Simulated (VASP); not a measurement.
Wanted: the native input for a VASP 6.6.1 run.

```yaml
Task: single point
Functional: LDA
Potentials_or_basis: VASP PAW LDA potentials, release 64 (La, Ti_sv, N, O)
Cutoff: 600 eV
k_mesh: 6 × 6 × 6
Occupations: gaussian, width 0.1 eV
Spin: no spin polarisation
Dipole_correction: no
Further_INCAR_settings: ALGO = Normal; EDIFF = 1e-06; NBANDS = 51
```

The structure of LaTiNO2 lies in POSCAR:

```
LaTiNO2
1.0
   -2.7644290660      2.7821071367      3.8294154828
    2.7644290660     -2.7821071367      3.8294154828
    2.7644290660      2.7821071367     -3.8294154828
La Ti N O
2 2 2 4
Direct
    0.9931728180      0.7500000000      0.7431728180
    0.5068271820      0.2500000000      0.7568271820
    0.2500000000      0.5182396183      0.2682396183
    0.7500000000      0.9817603817      0.2317603817
    0.9641437196      0.7141437196      0.2500000000
    0.5358562804      0.7858562804      0.7500000000
    0.4254216148      0.7500000000      0.1754216148
    0.0745783852      0.2500000000      0.3245783852
    0.9548211755      0.2048211755      0.7500000000
    0.5451788245      0.2951788245      0.2500000000
```

The input as run:

INCAR

```
ALGO = Normal ; EDIFF = 1E-6
ENCUT = 600 ; GGA_COMPAT = False
ISIF = 2 ; ISMEAR = 0
LASPH = True ; LCHARG = False
LMAXMIX = 6 ; LREAL = False
LWAVE = False ; NBANDS = 51
NELM = 200 ; PREC = Accurate
SIGMA = 0.1
```

KPOINTS

```
k-points
0
Gamma
  6 6 6
```

Potentials or basis: VASP PAW LDA potentials, release 64 (La, Ti_sv, N, O).

Launch:

```sh
$ cat potpaw_LDA.64/La/POTCAR potpaw_LDA.64/Ti_sv/POTCAR potpaw_LDA.64/N/POTCAR potpaw_LDA.64/O/POTCAR > POTCAR
$ mpirun -np 1 vasp_std > vasp.out
```

It gave:

The pressure is 0.1 GPa and the largest force is 0.057 eV/Å. The band gap on the k mesh is 1.26 eV (least direct gap 1.32 eV).

Caveat: spin-orbit coupling is left out, which moves the levels of the heavy elements.

Wall time 20 min on 1 thread of Oxide Virtual Turin-like Processor, on a shared host, peak memory 0.46 GiB.
